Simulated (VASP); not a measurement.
A run of VASP 6.6.1 is set up as follows.

The input INCAR:

```
SYSTEM = V2F
PREC     = Accurate       ! precision mode
ENCUT    = 600            ! plane-wave cutoff, eV
EDIFF    = 1E-7           ! SCF threshold, eV
ISMEAR   = 0              ! smearing method
SIGMA    = 0.1            ! smearing width, eV
LREAL    = .FALSE.        ! projectors in reciprocal space
LASPH    = .TRUE.         ! aspherical terms in the spheres
NELM     = 60             ! most SCF steps
ALGO     = Normal         ! electronic algorithm
ISIF     = 3              ! what is computed and relaxed
LWAVE    = .FALSE.        ! write WAVECAR
LCHARG   = .FALSE.        ! write CHGCAR
GGA      = PE             ! functional
IBRION   = 2              ! ionic algorithm
NSW      = 100            ! ionic steps
EDIFFG   = -0.01          ! ionic threshold
```

KPOINTS

```
Automatic mesh
0
G
  10 10 10
  0 0 0
```

The input POSCAR:

```
V2F
1.0
    0.0000000000      3.4927210377      3.4927210377
    3.4927210377      0.0000000000      3.4927210377
    3.4927210377      3.4927210377      0.0000000000
V F
4 2
Direct
    0.1250000000      0.1250000000      0.1250000000
    0.6250000000      0.1250000000      0.1250000000
    0.1250000000      0.1250000000      0.6250000000
    0.1250000000      0.6250000000      0.1250000000
    0.5000000000      0.5000000000      0.5000000000
    0.7500000000      0.7500000000      0.7500000000
```

Potentials or basis: VASP PAW PBE potentials, release 64 (V_sv, F).

Launch:

```console
$ cat potpaw_PBE.64/V_sv/POTCAR potpaw_PBE.64/F/POTCAR > POTCAR
$ mpirun -np 1 vasp_std > vasp.out
```

Problem. Predict the band gap on the k mesh.

Solution. Zero (bands 33 and 34 overlap by 0.66 eV).

Final structure:
```
V F
1.0
     0.00000    3.49272    3.49272
     3.49272    0.00000    3.49272
     3.49272    3.49272    0.00000
V F
4 2
Direct
  0.12500 0.12500 0.12500
  0.62500 0.12500 0.12500
  0.12500 0.12500 0.62500
  0.12500 0.62500 0.12500
  0.50000 0.50000 0.50000
  0.75000 0.75000 0.75000
```

Caveat: the relaxation stopped at its first step, so nothing moved; the run has no spin polarisation. With open d or f shells a metallic result of PBE can be an artefact of self-interaction; +U or a hybrid may open a gap.

The PBE cell relaxation behind this (6 atoms in its input) took 5.9 min (wall time) on one MPI rank of AMD EPYC 7R43 (Zen 3). The host was shared, so the time is rough.
